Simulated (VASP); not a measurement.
# In2P3 (R-3c) in VASP: relaxation of cell and atoms with PBE

Aim: the relaxation of cell and atoms of In2P3 with PBE.

Everything below comes from runs of VASP 6.6.1. Logs are shortened: lines on timing, memory, paths and dates and some standing lists are left out, and cuts for length are marked.

## Step 1: The cell of the first run

The structure is trigonal, space group R-3c (No. 167). The conventional cell has a = 5.198 Å, b = 5.198 Å, c = 31.236 Å, α = 90.00°, β = 90.00°, γ = 120.00°. Within 3.9 Å of In (site symmetry 3) lie 9 P at 2.90 to 3.88 Å and 3 In at 3.17 Å. Within 2.9 Å of P (site symmetry 2) lie 2 P at 2.21 Å and 2 In at 2.90 Å.

## Step 2: Relaxation of cell and atoms, PBE

Input file INCAR:

```
PREC = Accurate ; ENCUT = 600
EDIFF = 1E-7 ; ISMEAR = 0
SIGMA = 0.1 ; LREAL = False
LASPH = True ; NELM = 60
ALGO = Normal ; ISIF = 3
LWAVE = False ; LCHARG = False
GGA = PE ; IBRION = 2
NSW = 90 ; EDIFFG = -0.04
```

Input file KPOINTS:

```
regular mesh
0
Gamma
  6 6 6
```

Input file POSCAR:

```
In2P3
1.0
    2.5990359899      1.5005541284     10.4118668538
   -2.5990359899      1.5005541284     10.4118668538
    0.0000000000     -3.0011082568     10.4118668538
In P
4 6
Direct
    0.3495052571      0.3495052571      0.3495052571
    0.1504947429      0.1504947429      0.1504947429
    0.6504947429      0.6504947429      0.6504947429
    0.8495052571      0.8495052571      0.8495052571
    0.4950801153      0.0049198847      0.2500000000
    0.2500000000      0.4950801153      0.0049198847
    0.0049198847      0.2500000000      0.4950801153
    0.5049198847      0.9950801153      0.7500000000
    0.7500000000      0.5049198847      0.9950801153
    0.9950801153      0.7500000000      0.5049198847
```

Potentials or basis: VASP PAW PBE potentials, release 64 (In_d, P).

On the command line:

```console
$ cat potpaw_PBE.64/In_d/POTCAR potpaw_PBE.64/P/POTCAR > POTCAR
$ mpirun -np 1 vasp_std > vasp.out
```

OUTCAR:

```text
PREC = Accurate
   ENCUT = 600
   EDIFF = 1E-7
   ISMEAR = 0
   LREAL = False
   LASPH = True
   NELM = 60
   ISIF = 3
   GGA = PE
   IBRION = 2
   NSW = 90
   EDIFFG = -0.04

 ion  position               nearest neighbor table
   1  0.350  0.350  0.350-   9 2.90   8 2.90  10 2.90   3 3.17   3 3.17   3 3.17   6 3.36   7 3.36
                             5 3.36
   2  0.150  0.150  0.150-  10 2.90   8 2.90   9 2.90   4 3.17   4 3.17   4 3.17   7 3.36   6 3.36
                             5 3.36
   3  0.650  0.650  0.650-   6 2.90   5 2.90   7 2.90   1 3.17   1 3.17   1 3.17   9 3.36  10 3.36
                             8 3.36
   4  0.850  0.850  0.850-   7 2.90   5 2.90   6 2.90   2 3.17   2 3.17   2 3.17  10 3.36   9 3.36
                             8 3.36
   5  0.495  0.005  0.250-   6 2.21   7 2.21   3 2.90   4 2.90   1 3.36   2 3.36
   6  0.250  0.495  0.005-   7 2.21   5 2.21   3 2.90   4 2.90   1 3.36   2 3.36
   7  0.005  0.250  0.495-   6 2.21   5 2.21   4 2.90   3 2.90   1 3.36   2 3.36
   8  0.505  0.995  0.750-   9 2.21  10 2.21   1 2.90   2 2.90   3 3.36   4 3.36
   9  0.750  0.505  0.995-  10 2.21   8 2.21   1 2.90   2 2.90   3 3.36   4 3.36
  10  0.995  0.750  0.505-   9 2.21   8 2.21   2 2.90   1 2.90   3 3.36   4 3.36

  LATTYP: Found a trigonal (rhomboedric) cell.
 ALAT       =    10.8357566487
 COS(alpha) =     0.8849368931

  Lattice vectors:

 A1 = (   2.5990359899,   1.5005541284,  10.4118668538)
 A2 = (  -2.5990359899,   1.5005541284,  10.4118668538)
 A3 = (   0.0000000000,  -3.0011082568,  10.4118668538)

Analysis of symmetry for initial positions (statically):
=====================================================================
 Subroutine PRICEL returns:
 Original cell was already a primitive cell.

 Routine SETGRP: Setting up the symmetry group for a
 trigonal (rhombohedral) supercell.

 Subroutine GETGRP returns: Found 12 space group operations
 (whereof  6 operations were pure point group operations)
 out of a pool of 12 trial point group operations.

The static configuration has the point symmetry S_6 .
 The point group associated with its full space group is D_3d.

Analysis of symmetry for dynamics (positions and initial velocities):
=====================================================================
 Subroutine PRICEL returns:
 Original cell was already a primitive cell.

 Routine SETGRP: Setting up the symmetry group for a
 trigonal (rhombohedral) supercell.

 Subroutine GETGRP returns: Found 12 space group operations
 (whereof  6 operations were pure point group operations)
 out of a pool of 12 trial point group operations.

The dynamic configuration has the point symmetry S_6 .
 The point group associated with its full space group is D_3d.

 Subroutine INISYM returns: Found 12 space group operations
 (whereof  6 operations are pure point group operations),
 and found     1 'primitive' translations

----------------------------------------------------------------------------------------

                                     Primitive cell

  volume of cell :     243.6373

  direct lattice vectors                    reciprocal lattice vectors
     2.599035990  1.500554128 10.411866854     0.192379021  0.111070080  0.032014752
    -2.599035990  1.500554128 10.411866854    -0.192379021  0.111070080  0.032014752
     0.000000000 -3.001108257 10.411866854     0.000000000 -0.222140159  0.032014752

  length of vectors
    10.835756649 10.835756649 10.835756649     0.224435280  0.224435280  0.224435280

  position of ions in fractional coordinates (direct lattice)
     0.349505257  0.349505257  0.349505257
     0.150494743  0.150494743  0.150494743
     0.650494743  0.650494743  0.650494743
     0.849505257  0.849505257  0.849505257
     0.495080115  0.004919885  0.250000000
     0.250000000  0.495080115  0.004919885
     0.004919885  0.250000000  0.495080115
     0.504919885  0.995080115  0.750000000
     0.750000000  0.504919885  0.995080115
     0.995080115  0.750000000  0.504919885

  ion indices of the primitive-cell ions
   primitive index   ion index
                 1           1
                 2           2
                 3           3
                 4           4
                 5           5
                 6           6
                 7           7
                 8           8
                 9           9
                10          10

----------------------------------------------------------------------------------------

 KPOINTS: regular mesh

Automatic generation of k-mesh.
 Grid dimensions read from file:
 generate k-points for:    6    6    6

 Generating k-lattice:

  Cartesian coordinates                     Fractional coordinates (reciprocal lattice)
     0.032063170  0.018511680  0.005335792     0.166666667 -0.000000000 -0.000000000
    -0.032063170  0.018511680  0.005335792    -0.000000000  0.166666667 -0.000000000
     0.000000000 -0.037023360  0.005335792    -0.000000000 -0.000000000  0.166666667

  Length of vectors
     0.037405880  0.037405880  0.037405880

  Shift w.r.t. Gamma in fractional coordinates (k-lattice)
     0.000000000  0.000000000  0.000000000

 Subroutine IBZKPT returns following result:
 ===========================================

 Found     32 irreducible k-points:

 Following reciprocal coordinates:
            Coordinates               Weight
  0.000000  0.000000  0.000000      1.000000
  0.166667  0.000000  0.000000      6.000000
  0.333333 -0.000000  0.000000      6.000000
  0.500000  0.000000  0.000000      3.000000
  0.166667  0.166667  0.000000      6.000000
  0.333333  0.166667  0.000000     12.000000
[... 16 lines left out ...]
  0.500000  0.500000  0.166667      6.000000
 -0.333333  0.500000  0.166667     12.000000
 [... further k-points ...]
   k-points           NKPTS =     32   k-points in BZ     NKDIM =     32   number of bands    NBANDS=     49
   number of dos      NEDOS =    301   number of ions     NIONS =     10
   total plane-waves  NPLWV = 729000
   dimension x,y,z NGX =    90 NGY =   90 NGZ =   90
   dimension x,y,z NGXF=   180 NGYF=  180 NGZF=  180
   ions per type =               4   6
   NGX,Y,Z   is equivalent  to a cutoff of  13.81, 13.81, 13.81 a.u.
   NGXF,Y,Z  is equivalent  to a cutoff of  27.62, 27.62, 27.62 a.u.
 SYSTEM =  unknown system
   PREC   = accura    normal or accurate (medium, high low for compatibility)
   ISTART =      0    job   : 0-new  1-cont  2-samecut
   ICHARG =      2    charge: 1-file 2-atom 10-const
   ISPIN  =      1    spin polarized calculation?
   LNONCOLLINEAR =      F non collinear calculations
   LSORBIT =      F    spin-orbit coupling
   LASPH  =      T    aspherical Exc in radial PAW
   ENCUT  =  600.0 eV  44.10 Ry    6.64 a.u.  21.64 21.64 21.64*2*pi/ulx,y,z
   NELM   =     60;   NELMIN=  2; NELMDL= -5     # of ELM steps
   EDIFF  = 0.1E-06   stopping-criterion for ELM
   LREAL  =      F    real-space projection
   EDIFFG = -.4E-01   stopping-criterion for IOM
   NSW    =     90    number of steps for IOM
   IBRION =      2    ionic relax: 0-MD 1-quasi-New 2-CG
   NFREE  =      1    steps in history (QN), initial steepest desc. (CG)
   ISIF   =      3    stress and relaxation
   ISYM   =      2    0-nonsym 1-usesym 2-fastsym
   POTIM  = 0.5000    time-step for ionic-motion
   TEBEG  =    0.0;   TEEND  =   0.0 temperature during run
   PSTRESS=    0.0 pullay stress
   NELECT =      82.0000    total number of electrons
   NUPDOWN=      -1.0000    fix difference up-down
   EMIN   =  10.00;   EMAX   =-10.00  energy-range for DOS
   EFERMI =   0.00;   METHOD = LEGACY
   ISMEAR =     0;   SIGMA  =   0.10  broadening in eV -4-tet -1-fermi 0-gaus
   EFERMI_NEDOS =   21; number of points for ismear=-14 and -15
   IALGO  =     38    algorithm
   IMIX   =      4    mixing-type and parameters
     AMIX     =   0.40;   BMIX     =  1.00
     AMIX_MAG =   1.60;   BMIX_MAG =  1.00
  volume/ion in A,a.u.               =      24.36       164.41
  Fermi-wavevector in a.u.,A,eV,Ry     =   1.138758  2.151941 17.643630  1.296770
  Thomas-Fermi vector in A             =   2.275462
   LORBIT       =      0    0 simple, 1 ext, 2 COOP (PROOUT), +10 PAW based schemes
   GGA     = PE    functional components
   LHFCALC =     F    Hartree Fock is set to
   AEXX    =    0.0000 exact exchange contribution
   IVDW    =     0    specifies the selected vdW correction
   LEPSILON=     F    determine dielectric tensor
   LRPA    =     F    only Hartree local field effects (RPA)
 conjugate gradient relaxation of ions
 non-spin polarized calculation
 Gauss-broadening in eV      SIGMA  =   0.10
  energy-cutoff  :      600.00
  volume of cell :      243.64
 maximum number of plane-waves:      8160
 NGX is ok and might be reduce to    90

--------------------------------------- Ionic step        1  -------------------------------------------

 number of electron      82.0000003 magnetization

 Free energy of the ion-electron system (eV)
  ---------------------------------------------------
  ext. energy  EPLUGINS =         0.00000000
  ---------------------------------------------------
  free energy    TOTEN  =       -40.62368668 eV

  energy without entropy =      -40.60344543  energy(sigma->0) =      -40.61356605

------------------------ aborting loop because EDIFF is reached ----------------------------------------

  FORCE on cell =-STRESS in cart. coord.  units (eV):
  Direction    XX          YY          ZZ          XY          YZ          ZX
  --------------------------------------------------------------------------------------
  -------------------------------------------------------------------------------------
  Total        0.3696073      0.3696073      1.5313894      0.0000000      0.0000000      0.0000000
  in kB        2.4305654      2.4305654     10.0705315      0.0000000      0.0000000      0.0000000
  external PRESSURE =       4.9772208 kB  Pullay stress =       0.0000000 kB
[... 161 lines left out ...]
  energy  without entropy=      -40.6219289047  energy(sigma->0) =      -40.63284843

--------------------------------------- Ionic step        5  -------------------------------------------

 number of electron      81.9999996 magnetization

 Free energy of the ion-electron system (eV)
  ---------------------------------------------------
  ext. energy  EPLUGINS =         0.00000000
  ---------------------------------------------------
  free energy    TOTEN  =       -40.64583062 eV

  energy without entropy =      -40.62433085  energy(sigma->0) =      -40.63508073

 E-fermi :   5.3777     XC(G=0):  -9.3044

 val. band max:        5.3466867156   @ k =  -0.3333   0.5000   0.3333
 cond. band min:       5.3825611739   @ k =  -0.1667   0.5000   0.1667
 fundamental gap:      0.0358744583
 Fermi energy:         5.3777117334

 k-point     1 :       0.0000    0.0000    0.0000
  band No.  band energies     occupation
      1      -9.2326      2.00000
      2      -9.1955      2.00000
      3      -9.1955      2.00000
      4      -9.1902      2.00000
      5      -9.1902      2.00000
      6      -9.1625      2.00000
[... 1237 lines left out ...]
     48       7.9649      0.00000
     49       8.3597      0.00000

 [... further k-points ...]

------------------------ aborting loop because EDIFF is reached ----------------------------------------

  FORCE on cell =-STRESS in cart. coord.  units (eV):
  Direction    XX          YY          ZZ          XY          YZ          ZX
  --------------------------------------------------------------------------------------
  -------------------------------------------------------------------------------------
  Total        0.0701102      0.0701102     -0.1050325     -0.0000000      0.0000000      0.0000000
  in kB        0.4495682      0.4495682     -0.6735009     -0.0000000      0.0000000      0.0000000
  external PRESSURE =       0.0752119 kB  Pullay stress =       0.0000000 kB
[... 25 lines left out ...]
  FREE ENERGIE OF THE ION-ELECTRON SYSTEM (eV)
  ---------------------------------------------------
  free  energy   TOTEN  =       -40.6458306182 eV

  energy  without entropy=      -40.6243308505  energy(sigma->0) =      -40.63508073

 reached required accuracy - stopping structural energy minimisation
```

Wall time 2.1 h (1 thread of Intel Xeon 6975P-C (Granite Rapids), shared host); peak memory 1.7 GiB.

What came out:

```
Free energy                           : -40.6458 eV
Relaxed volume                        : 24.99 Å³/atom
Relaxed cell                          : a = 10.984 Å, b = 10.984 Å, c = 10.984 Å, α = 27.53°, β = 27.53°, γ = 27.53°
Space group after relaxing (to 0.1 Å) : R-3c (No. 167)
Energy gained by relaxing             : 2.2 meV/atom
Ionic steps                           : 5
Pressure after relaxing               : 0.0 GPa
Largest force after relaxing          : 0.026 eV/Å
Band gap on the k mesh                : zero (bands 41 and 42 overlap by 0.94 eV)
```

Forces in eV/Å, atoms in the order of the input:
```
In   0.000  0.000  0.013
In   0.000  0.000 -0.013
In   0.000  0.000 -0.013
In   0.000  0.000  0.013
P   -0.026  0.000  0.000
P    0.013 -0.022  0.000
P    0.013  0.022  0.000
P    0.026  0.000  0.000
P   -0.013  0.022  0.000
P   -0.013 -0.022  0.000
```

Stress tensor (GPa, compression positive):
```
 0.04  0.00  0.00
 0.00  0.04  0.00
 0.00  0.00 -0.07
```

Step by step:
```tsv
step	energy change (eV)	largest force (eV/Å)	pressure (GPa)	volume (Å³)
1	0.0000	0.1916	0.50	243.64
2	-0.0166	0.0183	0.44	246.31
3	-0.0194	0.0907	0.42	247.87
4	-0.0201	0.1265	-0.33	251.62
5	-0.0221	0.0258	0.01	249.86
```

Final structure:
```
In P
1.0
     2.61331    1.50880   10.56141
    -2.61331    1.50880   10.56141
     0.00000   -3.01760   10.56141
In P
4 6
Direct
  0.34938 0.34938 0.34938
  0.15062 0.15062 0.15062
  0.65062 0.65062 0.65062
  0.84938 0.84938 0.84938
  0.49239 0.00761 0.25000
  0.25000 0.49239 0.00761
  0.00762 0.25000 0.49239
  0.50761 0.99239 0.75000
  0.75000 0.50762 0.99239
  0.99238 0.75000 0.50762
```

Caveat: spin-orbit coupling is left out, which moves the levels of the heavy elements.

The gap in the log of VASP goes by the Fermi energy; the results here count the filled bands.